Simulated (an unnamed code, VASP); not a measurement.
## CdInO4 in VASP and in the unnamed code

```
Cd In O
1.0
     4.02926    0.00000    0.00000
     0.00000    4.02926    0.00000
     0.00000    0.00000    6.07093
Cd In O
1 1 4
Direct
  0.50000 0.50000 0.50000
  0.00000 0.00000 0.00000
  0.00000 0.00000 0.61649
  0.50000 0.00000 0.00000
  0.00000 0.50000 0.00000
  0.00000 0.00000 0.38351
```

Alike in both runs: functional PBE; k mesh 10 × 10 × 6; occupations gaussian, width 0.1 eV; no spin polarisation.

The unnamed code relaxed the structure, and its values are those at the end. VASP's run is a single point on that final structure, the one shown.

|  | VASP | unnamed code |
| --- | --- | --- |
| version | VASP 6.6.1 | unnamed code |
| potentials or method | VASP PAW PBE potentials, release 64 (Cd, In_d, O) | scalar-relativistic, plane waves, PAW |
| plane-wave cutoff (eV) | 520 | 420 |
| valence electrons in the cell | 49 | 57 |

The unnamed code gave:

```
gap on the k mesh at the Fermi level (eV) : none
pressure (GPa)                            : 0.0
rms of the force components (eV/Å)        : 0.000
```

**Question.** Estimate VASP's values.

**Answer.** gap on the k mesh at the Fermi level (eV): none; pressure (GPa): 0.3; rms of the force components (eV/Å): 0.090.

A gap of «none» marks a metal or a gap that the smearing closes. VASP's potentials hold 49 valence electrons a cell and the unnamed code's 57, so a difference there can come from the potentials and not from the codes.

How long it took:

|  | VASP | unnamed code |
| --- | --- | --- |
| wall time | not given | 95 s |
| run on | 1 core | 1 thread |
| processor | Intel Xeon Platinum 8488C (Sapphire Rapids) | Arm Neoverse V2 |
| launch command | `mpirun -np 1 vasp_std > vasp.out` | `dft run input.yaml --threads 1 --pin off --max-ram 2048MiB --backend cpu --events-out ev --progress --plain --runs-dir out` |

Each run was timed once on a host shared with other jobs, which can slow it. The unnamed code's time covers its whole relaxation, of 6 steps. The unnamed code was a development build.
